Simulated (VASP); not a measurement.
# Ga13B3As16 (P1) in VASP: a series of runs

Ga13B3As16 is run at these levels: PBEsol, r2SCAN; tasks: single point.

Everything below comes from runs of VASP 6.6.1. Logs are shortened: lines on timing, memory, paths and dates and some standing lists are left out, and cuts for length are marked.

### 1 The cell of the first run

The typed cell holds 64 atoms: a = 10.977 Å, b = 10.977 Å, c = 10.977 Å, α = 90.00°, β = 90.00°, γ = 90.00°.

### 2 Single point, PBEsol

The input, INCAR:

```
PREC = Accurate
ENCUT = 520
EDIFF = 1E-6
ISMEAR = -1
SIGMA = 0.05
LREAL = Auto
LASPH = True
NELM = 100
ALGO = Normal
ISIF = 2
LWAVE = False
LCHARG = False
GGA = PS
ISYM = 0
NBANDS = 296
LUSENCCL = False
```

The input, KPOINTS:

```
Automatic mesh
0
Gamma
  1 1 1
  0.25 0.25 0.25
```

The input, POSCAR:

```
Ga13B3As16
1.0
   10.9774448404      0.0000000000      0.0000000000
    0.0000000000     10.9774448404      0.0000000000
    0.0000000000      0.0000000000     10.9774448404
Ga B As
26 6 32
Direct
    0.0061240000      0.0002410000      0.0056730000
    0.0126900000      0.0002760000      0.4976910000
    0.9966720000      0.4987810000      0.9993380000
    0.4866970000      0.9987830000      0.4968310000
    0.5025760000      0.5002810000      0.9991990000
    0.2536630000      0.2396790000      0.0076390000
    0.2542010000      0.7601000000      0.0048710000
    0.7451980000      0.2437810000      0.9990690000
    0.7494960000      0.2622510000      0.5026190000
    0.7445440000      0.7554520000      0.0015340000
    0.7515190000      0.7367440000      0.5016030000
    0.2556370000      0.9991520000      0.7433070000
    0.2500180000      0.5006510000      0.2616420000
    0.2496230000      0.4998160000      0.7352520000
    0.7445150000      0.9996420000      0.2462430000
    0.7441150000      0.0002170000      0.7586000000
    0.7505070000      0.5002910000      0.2615510000
    0.7492220000      0.5011600000      0.7379570000
    0.0065410000      0.2486210000      0.2600310000
    0.0071520000      0.2559580000      0.7415310000
    0.0101690000      0.7497440000      0.2590680000
    0.0036590000      0.7457260000      0.7400530000
    0.4923770000      0.2464310000      0.2542070000
    0.4944610000      0.2484980000      0.7458950000
    0.4940040000      0.7549600000      0.2560900000
    0.4949680000      0.7493410000      0.7453490000
    0.0132280000      0.4988280000      0.4987430000
    0.4907870000      0.0011000000      0.0064300000
    0.4844060000      0.4977500000      0.4978440000
    0.2465900000      0.2546760000      0.4939570000
    0.2516660000      0.7424690000      0.4918790000
    0.2560850000      0.0004730000      0.2571550000
    0.1389550000      0.1093780000      0.1478100000
    0.1453320000      0.1426230000      0.6128560000
    0.1280700000      0.6245010000      0.1256690000
    0.1264110000      0.6263730000      0.5957380000
    0.6066080000      0.1119050000      0.1139290000
    0.6232610000      0.1236480000      0.6227270000
    0.6239940000      0.6266760000      0.1313240000
    0.6034010000      0.6070060000      0.6096410000
    0.3740600000      0.3776710000      0.1277290000
    0.3708620000      0.3694470000      0.5982120000
    0.3754410000      0.9020080000      0.1332020000
    0.3571770000      0.8551700000      0.6084980000
    0.8728770000      0.3687790000      0.1299460000
    0.8958370000      0.3943790000      0.6114360000
    0.8781920000      0.8721850000      0.1303660000
    0.8725950000      0.8759790000      0.6253240000
    0.3480380000      0.1281470000      0.3750460000
    0.3864910000      0.1105390000      0.8861680000
    0.3742230000      0.6259950000      0.3961380000
    0.3718180000      0.6246140000      0.8745610000
    0.8702590000      0.1247820000      0.3761920000
    0.8822330000      0.1273500000      0.8728920000
    0.8977350000      0.6093790000      0.3893940000
    0.8702980000      0.6278610000      0.8700730000
    0.1272270000      0.3755640000      0.3979710000
    0.1308890000      0.3729760000      0.8761330000
    0.1565230000      0.8721280000      0.3739410000
    0.1247920000      0.8754760000      0.8694410000
    0.6040490000      0.3890180000      0.3882590000
    0.6262450000      0.3739310000      0.8686080000
    0.6270100000      0.8738430000      0.3793120000
    0.6029680000      0.8871340000      0.8909580000
```

Potentials or basis: VASP PAW PBE potentials, release 64 (Ga_d, B, As).

Started as:

```bash
$ cat potpaw_PBE.64/Ga_d/POTCAR potpaw_PBE.64/B/POTCAR potpaw_PBE.64/As/POTCAR > POTCAR
$ mpirun -np 1 vasp_std > vasp.out
```

OUTCAR:

```text
PREC = Accurate
   ENCUT = 520
   EDIFF = 1E-6
   ISMEAR = -1
   LREAL = Auto
   LASPH = True
   NELM = 100
   ISIF = 2
   GGA = PS
   ISYM = 0

 ion  position               nearest neighbor table
   1  0.006  0.000  0.006-  60 2.41  47 2.41  54 2.43  33 2.45
   2  0.013  0.000  0.498-  53 2.47  34 2.48  48 2.49  59 2.51
   3  0.997  0.499  0.999-  58 2.43  35 2.43  45 2.44  56 2.44
   4  0.487  0.999  0.497-  63 2.43  44 2.45  38 2.46  49 2.47
   5  0.503  0.500  0.999-  41 2.41  52 2.41  39 2.41  62 2.41
   6  0.254  0.240  0.008-  41 2.40  50 2.43  33 2.45  58 2.46
[... 56 lines left out ...]
  63  0.627  0.874  0.379-  25 2.38  15 2.39   4 2.43  11 2.44
  64  0.603  0.887  0.891-  28 2.17  10 2.45  16 2.46  26 2.50

IMPORTANT INFORMATION: All symmetrisations will be switched off!
NOSYMM: (Re-)initialisation of all symmetry stuff for point group C_1.

----------------------------------------------------------------------------------------

                                     Primitive cell

  volume of cell :    1322.8293

  direct lattice vectors                    reciprocal lattice vectors
    10.977444840  0.000000000  0.000000000     0.091095880  0.000000000  0.000000000
     0.000000000 10.977444840  0.000000000     0.000000000  0.091095880  0.000000000
     0.000000000  0.000000000 10.977444840     0.000000000  0.000000000  0.091095880

  length of vectors
    10.977444840 10.977444840 10.977444840     0.091095880  0.091095880  0.091095880

  position of ions in fractional coordinates (direct lattice)
     0.006124000  0.000241000  0.005673000
     0.012690000  0.000276000  0.497691000
     0.996672000  0.498781000  0.999338000
     0.486697000  0.998783000  0.496831000
     0.502576000  0.500281000  0.999199000
     0.253663000  0.239679000  0.007639000
[... 56 lines left out ...]
     0.627010000  0.873843000  0.379312000
     0.602968000  0.887134000  0.890958000

  ion indices of the primitive-cell ions
   primitive index   ion index
                 1           1
                 2           2
                 3           3
                 4           4
                 5           5
                 6           6
[... 56 lines left out ...]
                63          63
                64          64

----------------------------------------------------------------------------------------

 KPOINTS: Automatic mesh

Automatic generation of k-mesh.
 Grid dimensions read from file:
 generate k-points for:    1    1    1

 Generating k-lattice:

  Cartesian coordinates                     Fractional coordinates (reciprocal lattice)
     0.091095880  0.000000000  0.000000000     1.000000000  0.000000000  0.000000000
     0.000000000  0.091095880  0.000000000     0.000000000  1.000000000  0.000000000
     0.000000000  0.000000000  0.091095880     0.000000000  0.000000000  1.000000000

  Length of vectors
     0.091095880  0.091095880  0.091095880

  Shift w.r.t. Gamma in fractional coordinates (k-lattice)
     0.250000000  0.250000000  0.250000000

 Subroutine IBZKPT returns following result:
 ===========================================

 Found      4 irreducible k-points:

 Following reciprocal coordinates:
            Coordinates               Weight
  0.250000  0.250000  0.250000      2.000000
 -0.250000  0.250000  0.250000      2.000000
 -0.250000 -0.250000  0.250000      2.000000
  0.250000 -0.250000  0.250000      2.000000
   k-points           NKPTS =      4   k-points in BZ     NKDIM =      4   number of bands    NBANDS=    296
   number of dos      NEDOS =    301   number of ions     NIONS =     64
   total plane-waves  NPLWV = 592704
   dimension x,y,z NGX =    84 NGY =   84 NGZ =   84
   dimension x,y,z NGXF=   168 NGYF=  168 NGZF=  168
   ions per type =              26   6  32
   NGX,Y,Z   is equivalent  to a cutoff of  12.72, 12.72, 12.72 a.u.
   NGXF,Y,Z  is equivalent  to a cutoff of  25.44, 25.44, 25.44 a.u.
 SYSTEM =  unknown system
   PREC   = accura    normal or accurate (medium, high low for compatibility)
   ISTART =      0    job   : 0-new  1-cont  2-samecut
   ICHARG =      2    charge: 1-file 2-atom 10-const
   ISPIN  =      1    spin polarized calculation?
   LNONCOLLINEAR =      F non collinear calculations
   LSORBIT =      F    spin-orbit coupling
   LASPH  =      T    aspherical Exc in radial PAW
   ENCUT  =  520.0 eV  38.22 Ry    6.18 a.u.  20.41 20.41 20.41*2*pi/ulx,y,z
   NELM   =    100;   NELMIN=  2; NELMDL= -5     # of ELM steps
   EDIFF  = 0.1E-05   stopping-criterion for ELM
   LREAL  =      T    real-space projection
   EDIFFG = 0.1E-04   stopping-criterion for IOM
   NSW    =      0    number of steps for IOM
   IBRION =     -1    ionic relax: 0-MD 1-quasi-New 2-CG
   NFREE  =      0    steps in history (QN), initial steepest desc. (CG)
   ISIF   =      2    stress and relaxation
   ISYM   =      0    0-nonsym 1-usesym 2-fastsym
   POTIM  = 0.5000    time-step for ionic-motion
   TEBEG  =    0.0;   TEEND  =   0.0 temperature during run
   PSTRESS=    0.0 pullay stress
   NELECT =     516.0000    total number of electrons
   NUPDOWN=      -1.0000    fix difference up-down
   EMIN   =  10.00;   EMAX   =-10.00  energy-range for DOS
   EFERMI =   0.00;   METHOD = LEGACY
   ISMEAR =    -1;   SIGMA  =   0.05  broadening in eV -4-tet -1-fermi 0-gaus
   EFERMI_NEDOS =   21; number of points for ismear=-14 and -15
   IALGO  =     38    algorithm
   IMIX   =      4    mixing-type and parameters
     AMIX     =   0.40;   BMIX     =  1.00
     AMIX_MAG =   1.60;   BMIX_MAG =  1.00
  volume/ion in A,a.u.               =      20.67       139.48
  Fermi-wavevector in a.u.,A,eV,Ry     =   1.196162  2.260419 19.467276  1.430804
  Thomas-Fermi vector in A             =   2.332110
   LORBIT       =      0    0 simple, 1 ext, 2 COOP (PROOUT), +10 PAW based schemes
   GGA     = PS    functional components
   LHFCALC =     F    Hartree Fock is set to
   AEXX    =    0.0000 exact exchange contribution
   IVDW    =     0    specifies the selected vdW correction
   LEPSILON=     F    determine dielectric tensor
   LRPA    =     F    only Hartree local field effects (RPA)
 non-spin polarized calculation
  energy-cutoff  :      520.00
  volume of cell :     1322.83
 maximum number of plane-waves:     35613
 NGX is ok and might be reduce to    84

 number of electron     515.9999877 magnetization

 Free energy of the ion-electron system (eV)
  ---------------------------------------------------
  ext. energy  EPLUGINS =         0.00000000
  ---------------------------------------------------
  free energy    TOTEN  =      -304.65074706 eV

  energy without entropy =     -304.65072530  energy(sigma->0) =     -304.65073618

 E-fermi :   4.6690     XC(G=0):  -9.9760

 val. band max:        4.0645656261   @ k =   0.2500  -0.2500   0.2500
 cond. band min:       5.2446858887   @ k =   0.2500  -0.2500   0.2500
 fundamental gap:      1.1801202626
 Fermi energy:         4.6690023356

 k-point     1 :       0.2500    0.2500    0.2500
  band No.  band energies     occupation
      1     -10.7523      2.00000
      2     -10.7456      2.00000
      3     -10.7259      2.00000
      4     -10.7219      2.00000
      5     -10.7155      2.00000
      6     -10.7121      2.00000
[... 262 lines left out ...]
    269       6.3172      0.00000
    270       6.3954      0.00000

 k-point     2 :      -0.2500    0.2500    0.2500
  band No.  band energies     occupation
      1     -10.7522      2.00000
      2     -10.7456      2.00000
      3     -10.7262      2.00000
      4     -10.7216      2.00000
      5     -10.7161      2.00000
      6     -10.7125      2.00000
[... 262 lines left out ...]
    269       6.3293      0.00000
    270       6.3621      0.00000

 k-point     3 :      -0.2500   -0.2500    0.2500
  band No.  band energies     occupation
      1     -10.7522      2.00000
      2     -10.7456      2.00000
      3     -10.7263      2.00000
      4     -10.7220      2.00000
      5     -10.7160      2.00000
      6     -10.7125      2.00000
[... 262 lines left out ...]
    269       6.3300      0.00000
    270       6.3719      0.00000

 k-point     4 :       0.2500   -0.2500    0.2500
  band No.  band energies     occupation
      1     -10.7522      2.00000
      2     -10.7457      2.00000
      3     -10.7261      2.00000
      4     -10.7221      2.00000
      5     -10.7156      2.00000
      6     -10.7123      2.00000
[... 262 lines left out ...]
    269       6.3430      0.00000
    270       6.4011      0.00000
 [bands above 270 left out]

------------------------ aborting loop because EDIFF is reached ----------------------------------------

  FORCE on cell =-STRESS in cart. coord.  units (eV):
  Direction    XX          YY          ZZ          XY          YZ          ZX
  --------------------------------------------------------------------------------------
  -------------------------------------------------------------------------------------
  Total        1.9184689      0.3328155      3.2575207      0.0159798      0.0472157      0.6968636
  in kB        2.3236009      0.4030977      3.9454266      0.0193543      0.0571865      0.8440236
  external PRESSURE =       2.2240418 kB  Pullay stress =       0.0000000 kB

 VOLUME and BASIS-vectors are now :
 -----------------------------------------------------------------------------
  energy-cutoff  :      520.00
  volume of cell :     1322.83
      direct lattice vectors                 reciprocal lattice vectors
    10.977444840  0.000000000  0.000000000     0.091095880  0.000000000  0.000000000
     0.000000000 10.977444840  0.000000000     0.000000000  0.091095880  0.000000000
     0.000000000  0.000000000 10.977444840     0.000000000  0.000000000  0.091095880

 POSITION                                       TOTAL-FORCE (eV/Angst)
 -----------------------------------------------------------------------------------
      0.06723      0.00265      0.06228         0.016134     -0.041306      0.028764
      0.13930      0.00303      5.46338        -0.015259      0.040916     -0.011727
     10.94091      5.47534     10.97018        -0.019067     -0.007201      0.000053
      5.34269     10.96409      5.45393        -0.006819     -0.005807      0.005390
      5.51700      5.49181     10.96865        -0.016300     -0.011351     -0.027009
      2.78457      2.63106      0.08386        -0.021793      0.018871     -0.019982
[... 56 lines left out ...]
      6.88297      9.59256      4.16388         0.021288     -0.001124     -0.003800
      6.61905      9.73846      9.78044        -0.047360      0.006290     -0.028186
 -----------------------------------------------------------------------------------
    total drift:                               -0.005167     -0.017264      0.014721

  FREE ENERGIE OF THE ION-ELECTRON SYSTEM (eV)
  ---------------------------------------------------
  free  energy   TOTEN  =      -304.6507470609 eV

  energy  without entropy=     -304.6507253044  energy(sigma->0) =     -304.65073618
```

Run time: 5.4 min. Hardware: 1 × NVIDIA H100 80GB with 1 thread of AMD EPYC 7R13 (Zen 3), shared host; peak memory 2.4 GiB.

Results:

```
Free energy            : -304.6507 eV
Pressure               : 0.2 GPa
Largest force          : 0.155 eV/Å
Band gap on the k mesh : 1.18 eV
```

Forces on the atoms (eV/Å):
```
Ga   0.016 -0.041  0.029
Ga  -0.015  0.041 -0.012
Ga  -0.019 -0.007  0.000
Ga  -0.007 -0.006  0.005
Ga  -0.016 -0.011 -0.027
Ga  -0.022  0.019 -0.020
Ga  -0.006  0.041  0.000
Ga  -0.020 -0.019  0.015
Ga   0.024  0.007 -0.034
Ga   0.007 -0.018 -0.038
Ga  -0.037 -0.006 -0.002
Ga   0.009 -0.047  0.023
Ga   0.006  0.028  0.015
Ga   0.001 -0.001  0.010
Ga  -0.018  0.005 -0.030
Ga  -0.008 -0.029 -0.035
Ga   0.046 -0.067  0.002
Ga  -0.040 -0.012 -0.014
Ga   0.002  0.029  0.032
Ga  -0.036 -0.037  0.018
Ga   0.034  0.014 -0.025
Ga  -0.007 -0.033  0.000
Ga  -0.001 -0.004  0.012
Ga  -0.026 -0.005 -0.030
Ga   0.005 -0.033 -0.032
Ga  -0.045 -0.005 -0.003
B    0.072  0.111  0.016
B    0.092  0.037  0.010
B    0.079  0.009  0.090
B    0.147  0.042 -0.011
B   -0.009  0.045  0.107
B   -0.016  0.111  0.077
As  -0.011 -0.076 -0.037
As  -0.095 -0.065 -0.077
As  -0.012  0.001  0.016
As   0.055  0.037  0.000
As   0.070  0.075  0.042
As  -0.023  0.003  0.006
As   0.001  0.022  0.017
As   0.037  0.033  0.089
As   0.002  0.000 -0.008
As   0.071  0.021 -0.006
As  -0.110 -0.068 -0.080
As   0.064  0.043  0.106
As  -0.006  0.026  0.050
As  -0.047 -0.067 -0.095
As   0.009  0.022 -0.009
As  -0.012  0.010  0.024
As   0.003  0.044  0.049
As  -0.007 -0.074 -0.025
As  -0.078 -0.070 -0.093
As   0.015 -0.002 -0.043
As   0.025  0.044  0.029
As   0.014  0.011 -0.001
As  -0.025 -0.069 -0.027
As  -0.006  0.056  0.028
As  -0.122 -0.084 -0.044
As   0.008  0.017  0.039
As  -0.004 -0.060 -0.070
As   0.043  0.005  0.018
As  -0.016 -0.039 -0.014
As  -0.005  0.039  0.002
As   0.021 -0.001 -0.004
As  -0.047  0.006 -0.028
```

Caveat: the PAW data sets were made with another functional, which shifts forces and pressure a little; a shifted mesh leaves out Γ, where band edges can lie. A k mesh can miss the band edges.

### 3 Single point, r2SCAN

Changes to POSCAR since step 2:

```diff
@@ -2,5 +2,5 @@
 1.0
-   10.9774448404      0.0000000000      0.0000000000
-    0.0000000000     10.9774448404      0.0000000000
-    0.0000000000      0.0000000000     10.9774448404
+   10.9774450000      0.0000000000      0.0000000000
+    0.0000000000     10.9774450000      0.0000000000
+    0.0000000000      0.0000000000     10.9774450000
 Ga B As
```

The input, INCAR.step1:

```
PREC = Accurate ; ENCUT = 520
ISMEAR = -1 ; SIGMA = 0.05
LREAL = Auto ; LASPH = T
NELM = 100 ; ISYM = 0
NBANDS = 296 ; GGA = PE
ALGO = Normal ; EDIFF = 1E-4
LWAVE = T ; LCHARG = F
LUSENCCL = F
```

The input, INCAR.step2:

```
PREC = Accurate ; ENCUT = 520
EDIFF = 1E-7 ; ISMEAR = -1
SIGMA = 0.05 ; LREAL = Auto
LASPH = T ; NELM = 100
ALGO = Normal ; ISIF = 2
LWAVE = F ; LCHARG = F
METAGGA = R2SCAN ; LMIXTAU = T
ISYM = 0 ; NBANDS = 296
ISTART = 1 ; LUSENCCL = F
```

KPOINTS is that of step 2.

Potentials or basis: VASP PAW PBE potentials, release 64 (Ga_d, B, As).

Started as:

```bash
$ cat potpaw_PBE.64/Ga_d/POTCAR potpaw_PBE.64/B/POTCAR potpaw_PBE.64/As/POTCAR > POTCAR
$ cp INCAR.step1 INCAR
$ mpirun -np 1 vasp_std > vasp.out
$ cp INCAR.step2 INCAR
$ mpirun -np 1 vasp_std > vasp.out
```

Wall time 14 min (1 × NVIDIA H100 80GB with 1 thread of AMD EPYC 7R13 (Zen 3), shared host); peak memory 2.5 GiB.

It converged, with:

| Property | Result |
| --- | --- |
| Free energy | -831.5913 eV |
| Pressure | 0.7 GPa |
| Largest force | 0.262 eV/Å |
| Band gap on the k mesh | 1.55 eV |

Forces on the atoms (eV/Å):
```
Ga   0.007 -0.071  0.030
Ga  -0.042  0.053  0.001
Ga  -0.016  0.002  0.009
Ga   0.023 -0.012  0.002
Ga  -0.037 -0.015 -0.015
Ga  -0.001  0.028 -0.027
Ga  -0.012  0.034 -0.009
Ga  -0.031 -0.002  0.017
Ga   0.026 -0.023 -0.050
Ga   0.000 -0.022 -0.043
Ga  -0.058  0.035 -0.016
Ga   0.000 -0.053  0.049
Ga   0.012  0.014  0.004
Ga   0.009  0.000  0.030
Ga  -0.016 -0.011 -0.034
Ga   0.002 -0.016 -0.063
Ga   0.033 -0.079 -0.012
Ga  -0.032 -0.032  0.009
Ga  -0.030  0.024  0.052
Ga  -0.028 -0.023  0.041
Ga   0.057 -0.003 -0.048
Ga  -0.016 -0.018  0.000
Ga  -0.022  0.010  0.007
Ga   0.013 -0.004 -0.051
Ga   0.051 -0.006 -0.021
Ga  -0.101 -0.026 -0.016
B    0.061  0.125  0.018
B    0.104  0.071  0.010
B    0.099  0.006  0.091
B    0.124  0.044  0.010
B    0.030  0.053  0.119
B   -0.023  0.149  0.070
As  -0.074 -0.024 -0.113
As  -0.164 -0.128 -0.029
As  -0.015  0.012  0.040
As   0.054  0.022  0.132
As   0.145  0.134  0.101
As  -0.039  0.017  0.032
As   0.004  0.027  0.005
As   0.131  0.102  0.179
As   0.005 -0.021  0.002
As   0.077  0.043  0.114
As  -0.116 -0.198 -0.097
As   0.136  0.122  0.188
As  -0.003  0.036  0.048
As  -0.117 -0.143 -0.032
As  -0.001  0.033 -0.017
As   0.004 -0.018  0.035
As   0.141  0.031  0.038
As  -0.072 -0.023 -0.070
As  -0.106 -0.080 -0.216
As   0.036  0.006 -0.057
As   0.047  0.061  0.017
As  -0.012  0.004  0.008
As  -0.102 -0.015 -0.099
As  -0.004  0.050  0.027
As  -0.128 -0.093 -0.166
As  -0.015  0.012  0.020
As  -0.142 -0.075 -0.085
As   0.056  0.009  0.032
As   0.062 -0.106 -0.081
As  -0.012  0.038  0.011
As   0.001 -0.007 -0.035
As   0.038 -0.062 -0.093
```

Stress tensor (GPa, compression positive):
```
0.66 0.00 0.09
0.00 0.46 0.01
0.09 0.01 0.85
```

Levels at points of the mesh, in eV from the valence-band top:
| k point | band 255 | band 256 | band 257 | band 258 | band 259 | band 260 | band 261 | band 262 |
| --- | --- | --- | --- | --- | --- | --- | --- | --- |
| (0.25, 0.25, 0.25) | -0.56 | -0.49 | -0.02 | 0.00 | 1.56 | 1.82 | 1.86 | 1.98 |

Caveat: the PAW data sets were made with another functional, which shifts forces and pressure a little; a shifted mesh leaves out Γ, where band edges can lie. A k mesh can miss the band edges.
